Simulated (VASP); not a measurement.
# MgS (P6_3mc) in VASP: a series of runs

The runs below take MgS through single point, relaxation of cell and atoms, with r2SCAN.

All numbers are computed with VASP 6.6.1; they aren't measurements. Logs are shortened: lines on timing, memory, paths and dates and some standing lists are left out, and cuts for length are marked.

## 1. The cell of the first run

Symmetry: P6_3mc, No. 186, hexagonal system. Conventional cell: a = 4.029 Å, b = 4.029 Å, c = 6.455 Å, α = 90.00°, β = 90.00°, γ = 120.00°. Within 3.2 Å of Mg (site symmetry 3m) lie 4 S at 2.45 to 2.46 Å. Within 3.2 Å of S (site symmetry 3m) lie 4 Mg at 2.45 to 2.46 Å.

## 2. Single point, r2SCAN

POSCAR

```
MgS
1.0
    4.0286708644      0.0000000000      0.0000000000
   -2.0143354322      3.4889313120      0.0000000000
    0.0000000000      0.0000000000      6.4551656863
Mg S
2 2
Direct
    0.3333333333      0.6666666667     -0.0028237496
    0.6666666667      0.3333333333      0.4971762504
    0.3333333333      0.6666666667      0.3778237496
    0.6666666667      0.3333333333      0.8778237496
```

INCAR.step1

```
PREC = Accurate
ENCUT = 520
ISMEAR = 0
SIGMA = 0.02
LREAL = F
LASPH = T
NELM = 80
NBANDS = 16
GGA = PE
ALGO = Normal
EDIFF = 1E-4
LWAVE = T
LCHARG = F
```

INCAR.step2

```
PREC = Accurate
ENCUT = 520
EDIFF = 1E-7
ISMEAR = 0
SIGMA = 0.02
LREAL = F
LASPH = T
NELM = 80
ALGO = Normal
ISIF = 2
LWAVE = F
LCHARG = F
METAGGA = R2SCAN
LMIXTAU = T
NBANDS = 16
ISTART = 1
```

KPOINTS

```
regular mesh
0
Gamma
  6 6 4
```

Potentials or basis: VASP PAW PBE potentials, release 64 (Mg, S).

On the command line:

```sh
cat potpaw_PBE.64/Mg/POTCAR potpaw_PBE.64/S/POTCAR > POTCAR
cp INCAR.step1 INCAR
mpirun -np 1 vasp_std > vasp.out
cp INCAR.step2 INCAR
mpirun -np 1 vasp_std > vasp.out
```

OUTCAR:

```text
PREC = Accurate
   ENCUT = 520
   EDIFF = 1E-7
   ISMEAR = 0
   LREAL = F
   LASPH = T
   NELM = 80
   ISIF = 2
   METAGGA = R2SCAN
   ISTART = 1

 ion  position               nearest neighbor table
   1  0.333  0.667  0.997-   4 2.45   4 2.45   4 2.45   3 2.46
   2  0.667  0.333  0.497-   3 2.45   3 2.45   3 2.45   4 2.46
   3  0.333  0.667  0.378-   2 2.45   2 2.45   2 2.45   1 2.46
   4  0.667  0.333  0.878-   1 2.45   1 2.45   1 2.45   2 2.46

  LATTYP: Found a hexagonal cell.
 ALAT       =     4.0286708644
 C/A-ratio  =     1.6023065432

  Lattice vectors:

 A1 = (   4.0286708644,   0.0000000000,   0.0000000000)
 A2 = (  -2.0143354322,   3.4889313120,   0.0000000000)
 A3 = (   0.0000000000,   0.0000000000,   6.4551656863)

Analysis of symmetry for initial positions (statically):
=====================================================================
 Subroutine PRICEL returns:
 Original cell was already a primitive cell.

 Routine SETGRP: Setting up the symmetry group for a
 hexagonal supercell.

 Subroutine GETGRP returns: Found 12 space group operations
 (whereof  6 operations were pure point group operations)
 out of a pool of 24 trial point group operations.

The static configuration has the point symmetry C_3v.
 The point group associated with its full space group is C_6v.

Analysis of symmetry for dynamics (positions and initial velocities):
=====================================================================
 Subroutine PRICEL returns:
 Original cell was already a primitive cell.

 Routine SETGRP: Setting up the symmetry group for a
 hexagonal supercell.

 Subroutine GETGRP returns: Found 12 space group operations
 (whereof  6 operations were pure point group operations)
 out of a pool of 24 trial point group operations.

The dynamic configuration has the point symmetry C_3v.
 The point group associated with its full space group is C_6v.

 Subroutine INISYM returns: Found 12 space group operations
 (whereof  6 operations are pure point group operations),
 and found     1 'primitive' translations

----------------------------------------------------------------------------------------

                                     Primitive cell

  volume of cell :      90.7322

  direct lattice vectors                    reciprocal lattice vectors
     4.028670864  0.000000000  0.000000000     0.248220824  0.143310359  0.000000000
[... 86 lines left out ...]
   EDIFF  = 0.1E-06   stopping-criterion for ELM
   LREAL  =      F    real-space projection
   EDIFFG = 0.1E-05   stopping-criterion for IOM
   NSW    =      0    number of steps for IOM
   IBRION =     -1    ionic relax: 0-MD 1-quasi-New 2-CG
   NFREE  =      0    steps in history (QN), initial steepest desc. (CG)
   ISIF   =      2    stress and relaxation
   ISYM   =      2    0-nonsym 1-usesym 2-fastsym
   POTIM  = 0.5000    time-step for ionic-motion
   TEBEG  =    0.0;   TEEND  =   0.0 temperature during run
   PSTRESS=    0.0 pullay stress
   NELECT =      16.0000    total number of electrons
   NUPDOWN=      -1.0000    fix difference up-down
   EMIN   =  10.00;   EMAX   =-10.00  energy-range for DOS
   EFERMI =   0.00;   METHOD = LEGACY
   ISMEAR =     0;   SIGMA  =   0.02  broadening in eV -4-tet -1-fermi 0-gaus
   EFERMI_NEDOS =   21; number of points for ismear=-14 and -15
   IALGO  =     38    algorithm
   IMIX   =      4    mixing-type and parameters
     AMIX     =   0.40;   BMIX     =  1.00
     AMIX_MAG =   1.60;   BMIX_MAG =  1.00
  volume/ion in A,a.u.               =      22.68       153.07
  Fermi-wavevector in a.u.,A,eV,Ry     =   0.918039  1.734841 11.466921  0.842795
  Thomas-Fermi vector in A             =   2.043075
   LORBIT       =      0    0 simple, 1 ext, 2 COOP (PROOUT), +10 PAW based schemes
   METAGGA = R2SCAN    functional components
   LHFCALC =     F    Hartree Fock is set to
   AEXX    =    0.0000 exact exchange contribution
   IVDW    =     0    specifies the selected vdW correction
   LEPSILON=     F    determine dielectric tensor
   LRPA    =     F    only Hartree local field effects (RPA)
 non-spin polarized calculation
 Gauss-broadening in eV      SIGMA  =   0.02
  energy-cutoff  :      520.00
  volume of cell :       90.73
 maximum number of plane-waves:      2463
 NGX is ok and might be reduce to    30
   NGX = 15   NGY = 15   NGZ = 25

 number of electron      16.0000003 magnetization

 Free energy of the ion-electron system (eV)
  ---------------------------------------------------
  ext. energy  EPLUGINS =         0.00000000
  ---------------------------------------------------
  free energy    TOTEN  =       -30.93578262 eV

  energy without entropy =      -30.93578262  energy(sigma->0) =      -30.93578262

 E-fermi :   0.9560     XC(G=0):  -8.7697

 val. band max:        0.8674633024   @ k =   0.0000   0.0000   0.0000
 cond. band min:       5.0025136565   @ k =   0.0000   0.0000   0.0000
 fundamental gap:      4.1350503540
 Fermi energy:         0.9560336799

 k-point     1 :       0.0000    0.0000    0.0000
  band No.  band energies     occupation
      1     -10.9808      2.00000
      2     -10.2428      2.00000
      3      -2.3607      2.00000
      4       0.3348      2.00000
      5       0.3348      2.00000
      6       0.7519      2.00000
[... 376 lines left out ...]
      3      -1.8869      2.00000
      4      -1.8869      2.00000
      5      -1.1218      2.00000
      6      -1.1218      2.00000
[... 8 lines left out ...]
     15      10.8288      0.00000
     16      10.8288      0.00000

------------------------ aborting loop because EDIFF is reached ----------------------------------------

  FORCE on cell =-STRESS in cart. coord.  units (eV):
  Direction    XX          YY          ZZ          XY          YZ          ZX
  --------------------------------------------------------------------------------------
  -------------------------------------------------------------------------------------
  Total       -0.1690367     -0.1690367     -0.1482541      0.0000000     -0.0000000      0.0000000
  in kB       -2.9849022     -2.9849022     -2.6179152      0.0000000     -0.0000000      0.0000000
  external PRESSURE =      -2.8625732 kB  Pullay stress =       0.0000000 kB

 VOLUME and BASIS-vectors are now :
 -----------------------------------------------------------------------------
  energy-cutoff  :      520.00
  volume of cell :       90.73
      direct lattice vectors                 reciprocal lattice vectors
     4.028670864  0.000000000  0.000000000     0.248220824  0.143310359  0.000000000
    -2.014335432  3.488931312  0.000000000     0.000000000  0.286620719  0.000000000
     0.000000000  0.000000000  6.455165686     0.000000000  0.000000000  0.154914691

 POSITION                                       TOTAL-FORCE (eV/Angst)
 -----------------------------------------------------------------------------------
     -0.00000      2.32595      6.43694        -0.000000      0.000000      0.000232
      2.01434      1.16298      3.20936         0.000000     -0.000000      0.000232
     -0.00000      2.32595      2.43891        -0.000000     -0.000000     -0.000232
      2.01434      1.16298      5.66650        -0.000000      0.000000     -0.000232
 -----------------------------------------------------------------------------------
    total drift:                               -0.000000      0.000000      0.011353

  FREE ENERGIE OF THE ION-ELECTRON SYSTEM (eV)
  ---------------------------------------------------
  free  energy   TOTEN  =       -30.9357826232 eV

  energy  without entropy=      -30.9357826232  energy(sigma->0) =      -30.93578262
```

OSZICAR.step1:

```text
N       E                     dE             d eps       ncg     rms          rms(c)
DAV:   1     0.622326254380E+02    0.62233E+02   -0.59487E+03   672   0.807E+02
DAV:   2    -0.119798941480E+02   -0.74213E+02   -0.67198E+02  1016   0.135E+02
DAV:   3    -0.179238460643E+02   -0.59440E+01   -0.59238E+01   912   0.413E+01
DAV:   4    -0.179919121150E+02   -0.68066E-01   -0.68058E-01   808   0.553E+00
DAV:   5    -0.179931560911E+02   -0.12440E-02   -0.12440E-02   920   0.756E-01    0.573E+00
DAV:   6    -0.170258326411E+02    0.96732E+00   -0.15002E+00   720   0.564E+00    0.443E+00
DAV:   7    -0.169593440410E+02    0.66489E-01   -0.38147E-01   832   0.288E+00    0.332E+00
DAV:   8    -0.169779379867E+02   -0.18594E-01   -0.40396E-02   720   0.138E+00    0.221E+00
DAV:   9    -0.169755098051E+02    0.24282E-02   -0.44970E-03   784   0.466E-01    0.488E-01
DAV:  10    -0.169759759369E+02   -0.46613E-03   -0.17565E-03   800   0.191E-01    0.104E-01
DAV:  11    -0.169760455487E+02   -0.69612E-04   -0.17202E-04   752   0.727E-02
   1 F= -.16976046E+02 E0= -.16976046E+02  d E =-.642287E-25
```

It took 71 s on 1 thread of Intel Xeon 6975P-C (Granite Rapids), shared host; peak memory 0.21 GiB.

Results:

```yaml
Free_energy: -30.9358 eV
Pressure: -0.3 GPa
Band_gap_on_the_k_mesh: 4.13 eV, direct
```

Caveat: the PAW data sets were made with another functional, which shifts forces and pressure a little. r2SCAN opens gaps a little over a GGA but as a rule still falls short of measured ones.

## 3. Relaxation of cell and atoms, r2SCAN

This run uses another cell than the first one, of 22.97 Å³/atom, 1.013 times its volume.

POSCAR

```
MgS
1.0
    4.0140013155      0.0000000000      0.0000000000
   -2.0070006577      3.4762271101      0.0000000000
    0.0000000000      0.0000000000      6.5851896194
Mg S
2 2
Direct
    0.3333333333      0.6666666667      0.0003440772
    0.6666666667      0.3333333333      0.5003440772
    0.3333333333      0.6666666667      0.3746559228
    0.6666666667      0.3333333333      0.8746559228
```

INCAR.step1

```
SYSTEM = MgS
  ALGO = Normal
  EDIFF = 1E-4
  ENCUT = 600
  GGA = PE
  ISMEAR = 0
  LASPH = .True.
  LCHARG = .False.
  LREAL = .False.
  LWAVE = .True.
  NELM = 100
  PREC = Accurate
  SIGMA = 0.02
```

INCAR.step2

```
SYSTEM = MgS
  ALGO = Normal
  EDIFF = 1E-7
  EDIFFG = -0.01
  ENCUT = 600
  IBRION = 2
  ISIF = 3
  ISMEAR = 0
  ISTART = 1
  LASPH = .True.
  LCHARG = .False.
  LMIXTAU = .True.
  LREAL = .False.
  LWAVE = .False.
  METAGGA = R2SCAN
  NELM = 100
  NSW = 80
  PREC = Accurate
  SIGMA = 0.02
```

KPOINTS

```
k-points
0
Gamma
  6 6 4
  0 0 0
```

Potentials or basis: VASP PAW PBE potentials, release 64 (Mg, S).

On the command line:

```sh
cat potpaw_PBE.64/Mg/POTCAR potpaw_PBE.64/S/POTCAR > POTCAR
cp INCAR.step1 INCAR
mpirun -np 1 vasp_std > vasp.out
cp INCAR.step2 INCAR
mpirun -np 1 vasp_std > vasp.out
```

Wall time 5.1 min (1 thread of Intel Xeon 6975P-C (Granite Rapids), shared host); peak memory 0.26 GiB.

The run converged. Its results:

| Item | Value |
| --- | --- |
| Free energy | -30.9374 eV |
| Relaxed volume | 22.58 Å³/atom |
| Relaxed cell | a = 4.022 Å, b = 4.022 Å, c = 6.448 Å, α = 90.00°, β = 90.00°, γ = 120.00° |
| Space group after relaxing (to 0.05 Å) | P6_3mc (No. 186) |
| Energy gained by relaxing | 2.6 meV/atom |
| Ionic steps | 8 |
| Pressure after relaxing | 0.0 GPa |
| Band gap on the k mesh | 4.16 eV, direct |

Step by step:
```tsv
step	energy change (eV)	largest force (eV/Å)	pressure (GPa)	volume (Å³)
1	0.0000	0.0530	-0.98	91.89
2	-0.0065	0.0674	0.23	90.04
3	-0.0065	0.0662	0.15	90.16
4	-0.0080	0.0555	0.11	90.21
5	-0.0103	0.0260	0.00	90.36
6	-0.0104	0.0183	-0.04	90.40
7	-0.0104	0.0140	0.04	90.28
8	-0.0105	0.0000	0.00	90.33
```

Final structure:
```xyz
4
Lattice="4.0220 0.0000 0.0000 -2.0110 3.4831 0.0000 0.0000 0.0000 6.4480" Properties=species:S:1:pos:R:3 pbc="T T T"
Mg    0.0000    2.3221    6.4299
Mg    2.0110    1.1610    3.2059
S     0.0000    2.3221    2.4361
S     2.0110    1.1610    5.6601
```

Levels at points of the mesh, in eV from the valence-band top:
```csv
k point,band 6,band 7,band 8,band 9,band 10,band 11
"(0.00, 0.00, 0.00)",-0.11,-0.11,0.00,4.16,5.43,8.15
"(0.50, 0.00, 0.00)",-1.22,-0.92,-0.44,5.31,5.70,6.47
"(0.00, 0.00, 0.50)",-0.33,-0.33,-0.33,5.64,5.64,8.30
"(0.50, 0.00, 0.50)",-0.86,-0.81,-0.81,5.19,5.19,6.94
```

Caveat: the PAW data sets were made with another functional, which shifts forces and pressure a little. r2SCAN opens gaps a little over a GGA but as a rule still falls short of measured ones.
